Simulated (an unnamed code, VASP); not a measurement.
## Two plane-wave programs on Ca

```xyz
1
Lattice="0.0000 2.7296 2.7296 2.7296 0.0000 2.7296 2.7296 2.7296 0.0000" Properties=species:S:1:pos:R:3 pbc="T T T"
Ca    0.0000    0.0000    0.0000
```

Alike in both runs: functional PBEsol; k mesh 14 × 14 × 14; occupations fermi-dirac, width 0.15 eV; no spin polarisation.

The unnamed code relaxed the structure, and its values are those at the end. VASP's run is a single point on that final structure, the one shown.

|  | VASP | unnamed code |
| --- | --- | --- |
| version | VASP 6.6.1 | unnamed code |
| potentials or method | VASP PAW PBE potentials, release 64 (Ca_sv) | scalar-relativistic, plane waves, PAW |
| plane-wave cutoff (eV) | 500 | 420 |
| valence electrons in the cell | 10 | 10 |

```csv
,VASP,unnamed code,unnamed code less VASP
gap on the k mesh at the Fermi level (eV),none,none,-
pressure (GPa),0.0,0.0,+0.01
```

VASP's potentials were made for PBE, not for PBEsol, and the unnamed code warns of the same on its side. A gap of «none» marks a metal or a gap that the smearing closes. The functional is the same, so the differences come from potentials, cutoffs and numerics.

How long it took:

|  | unnamed code | VASP |
| --- | --- | --- |
| wall time | 2.2 s | not given |
| run on | 4 threads | 1 core |
| processor | AMD EPYC 7R13 (Zen 3) | Intel Xeon Platinum 8259CL (Skylake/Cascade Lake) |
| launch command | `dft run input.yaml --threads 4 --pin off --max-ram 10240MiB --backend cpu --events-out ev --progress --plain --runs-dir out` | `mpirun -np 1 vasp_std > vasp.out` |

Each time is that of a single run on a host shared with other jobs, which can slow it. The unnamed code's time covers its whole relaxation, of 4 steps. The unnamed code was a development build. These times show the scale of the cost.
